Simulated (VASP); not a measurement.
A run of VASP 6.6.1 is set up as follows.

Contents of INCAR:

```
SYSTEM = Be2ZnSe3
ALGO = Normal
EDIFF = 1E-6
ENCUT = 600
GGA = PE
GGA_COMPAT = .FALSE.
ISIF = 2
ISMEAR = -1
LASPH = .TRUE.
LCHARG = .FALSE.
LREAL = .FALSE.
LWAVE = .FALSE.
NBANDS = 26
NELM = 120
PREC = Accurate
SIGMA = 0.1
```

KPOINTS

```
k-points
0
G
  8 8 12
  0 0 0
```

POSCAR

```
Be2ZnSe3
1.0
    3.0910267201     -5.5989395734      0.0000000000
    3.0910267201      5.5989395734      0.0000000000
    0.0000000000      0.0000000000      3.3584273403
Be Zn Se
2 1 3
Direct
    0.5000000000      0.0000000000      0.5000000000
    0.0000000000      0.5000000000      0.5000000000
    0.0000000000      0.0000000000      0.0000000000
    0.7939250831      0.2060749169      0.0000000000
    0.2060749169      0.7939250831      0.0000000000
    0.5000000000      0.5000000000      0.5000000000
```

Potentials or basis: VASP PAW PBE potentials, release 64 (Be, Zn, Se).

The run is started by

```console
$ cat potpaw_PBE.64/Be/POTCAR potpaw_PBE.64/Zn/POTCAR potpaw_PBE.64/Se/POTCAR > POTCAR
$ mpirun -np 1 vasp_std > vasp.out
```

(1) Estimate the pressure.

(2) Estimate the largest force.

(3) Predict the band gap on the k mesh.

## Answers

(1) 0.2 GPa.

(2) 0.030 eV/Å.

(3) zero (bands 17 and 18 overlap by 2.10 eV).

The PBE single point behind this (6 atoms in its input) took 8.6 min of wall time on one MPI rank of virtual AMD Turin. The host was shared with other jobs, which can slow a run.
